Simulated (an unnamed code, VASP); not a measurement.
## Ca2C in VASP and in the unnamed code

```
C Ca
1.0
     0.00000    3.12858    3.19115
     3.12858    0.00000    3.19115
     3.12858    3.12858    0.00000
C Ca
1 2
Direct
  0.00000 0.00000 0.00000
  0.25000 0.25000 0.25000
  0.75000 0.75000 0.75000
```

Change from the starting cell: uniaxial_z strain +2.0%.

Alike in both runs: task single point; functional r2SCAN; k mesh 8 × 8 × 8; occupations fermi-dirac, width 0.02 eV; no spin polarisation.

|  | VASP | unnamed code |
| --- | --- | --- |
| version | VASP 6.6.1 | unnamed code |
| potentials or method | VASP PAW PBE potentials, release 64 (C, Ca_sv) | plane waves, PAW |
| plane-wave cutoff (eV) | 520 | 500 |
| valence electrons in the cell | 24 | 24 |

|  | VASP | unnamed code | unnamed code less VASP |
| --- | --- | --- | --- |
| pressure (GPa) | -0.7 | -1.1 | -0.39 |
| traceless stress, the component that is largest in VASP (GPa) | -1.92 | -1.92 | -0.005 |

VASP's potentials were made for PBE, not for r2SCAN. With one functional, cell and mesh, what is left measures potentials, basis and numerics.

Time and hardware:

- unnamed code: 6.3 s of wall time on 2 threads of an Arm Neoverse V1, started by `dft run input.yaml --threads 2 --pin off --max-ram 2211MiB --backend cpu --events-out ev --progress --plain --runs-dir out`.

Each run was timed once on a host shared with other jobs, which can slow it. A time includes anything else that the run computed. The unnamed code was a development build. These times show the scale of the cost.
